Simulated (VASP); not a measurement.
Set up this calculation in VASP 6.6.1, as the native input.

| Item | Value |
| --- | --- |
| Task | G0W0 quasiparticle levels |
| Functional | PBE |
| Potentials or basis | VASP PAW PBE potentials, release 64 (Al_GW, N_GW, Ga_d_GW) |
| Cutoff | 500 eV |
| k mesh | 6 × 6 × 4 |
| Occupations | gaussian, width 0.01 eV |
| Spin | no spin polarisation |
| Dipole correction | no |
| GW scheme | G0W0 |
| GW iterations | 1 |
| Cutoff of the response function | 150 |
| Frequency points | 96 |
| Empty bands | 46 |
| Further INCAR settings | ALGO = EVGW0; EDIFF = 1e-08; NBANDS = 59 |

AlGaN2:

```
Al N Ga
1.0
     2.92257    0.00000    0.00000
     0.00000    2.92257    0.00000
     0.00000    0.00000    4.13723
Al N Ga
1 2 1
Cartesian
  0.0000 0.0000 0.0000
  0.0000 0.0000 2.0686
  1.4613 1.4613 0.0000
  1.4613 1.4613 2.0686
```

The input as run:

POSCAR

```
AlGaN2
1.0
    2.9225650159      0.0000000000      0.0000000000
    0.0000000000      2.9225650159      0.0000000000
    0.0000000000      0.0000000000      4.1372293906
Al N Ga
1 2 1
Direct
    0.0000000000      0.0000000000      0.0000000000
    0.0000000000      0.0000000000      0.5000000000
    0.5000000000      0.5000000000      0.0000000000
    0.5000000000      0.5000000000      0.5000000000
```

INCAR.step1

```
ALGO     = Normal         # electronic algorithm
EDIFF    = 1E-8           # SCF threshold, eV
ENCUT    = 500            # plane-wave cutoff, eV
GGA      = PE             # functional
ISMEAR   = 0              # smearing method
LASPH    = T              # aspherical terms in the spheres
LCHARG   = F              # write CHGCAR
LREAL    = F              # projectors in reciprocal space
LWAVE    = T              # write WAVECAR
NELM     = 80             # most SCF steps
PREC     = Accurate       # precision mode
SIGMA    = 0.01           # smearing width, eV
```

INCAR.step2

```
ALGO     = Exact          # electronic algorithm
EDIFF    = 1E-8           # SCF threshold, eV
ENCUT    = 500            # plane-wave cutoff, eV
GGA      = PE             # functional
ISMEAR   = 0              # smearing method
ISTART   = 1            
LASPH    = T              # aspherical terms in the spheres
LCHARG   = F              # write CHGCAR
LOPTICS  = T              # frequency-dependent dielectric function
LREAL    = F              # projectors in reciprocal space
LWAVE    = T              # write WAVECAR
NBANDS   = 59             # bands
NELM     = 1              # most SCF steps
PREC     = Accurate       # precision mode
SIGMA    = 0.01           # smearing width, eV
```

INCAR.step3

```
ALGO     = EVGW0          # electronic algorithm
EDIFF    = 1E-8           # SCF threshold, eV
ENCUT    = 500            # plane-wave cutoff, eV
ENCUTGW  = 150.0          # cutoff of the response function
GGA      = PE             # functional
ISMEAR   = 0              # smearing method
ISTART   = 1            
LASPH    = T              # aspherical terms in the spheres
LCHARG   = F              # write CHGCAR
LREAL    = F              # projectors in reciprocal space
LWAVE    = F              # write WAVECAR
NBANDS   = 59             # bands
NBANDSGW = 21           
NELMGW   = 1            
NOMEGA   = 96             # frequency points
OMEGAMAX = 20           
PREC     = Accurate       # precision mode
PRECFOCK = Fast         
SIGMA    = 0.01           # smearing width, eV
```

KPOINTS

```
k-points
0
Gamma
  6 6 4
```

Potentials or basis: VASP PAW PBE potentials, release 64 (Al_GW, N_GW, Ga_d_GW).

Command:

```sh
$ cat potpaw_PBE.64/Al_GW/POTCAR potpaw_PBE.64/N_GW/POTCAR potpaw_PBE.64/Ga_d_GW/POTCAR > POTCAR
$ cp INCAR.step1 INCAR
$ mpirun -np 1 vasp_std > vasp.out
$ cp INCAR.step2 INCAR
$ mpirun -np 1 vasp_std > vasp.out
$ cp INCAR.step3 INCAR
$ mpirun -np 1 vasp_std > vasp.out
```

It gave:

```yaml
Quasiparticle_gap: 2.43 eV
Least_direct_quasiparticle_gap: 3.51 eV
Band_gap_of_the_starting_levels_on_the_mesh: 1.17 eV
Least_direct_gap_of_the_starting_levels_on_the_mesh: 2.31 eV
```

Caveat: the k points lie up to 0.38 Å⁻¹ apart; bands, screening cutoff and mesh are small and nothing is extrapolated, so the quasiparticle values aren't converged.

Wall time 16 min on 1 thread of Intel(R) Xeon(R) 6975P-C (Granite Rapids), on a shared host, peak memory 0.65 GiB.
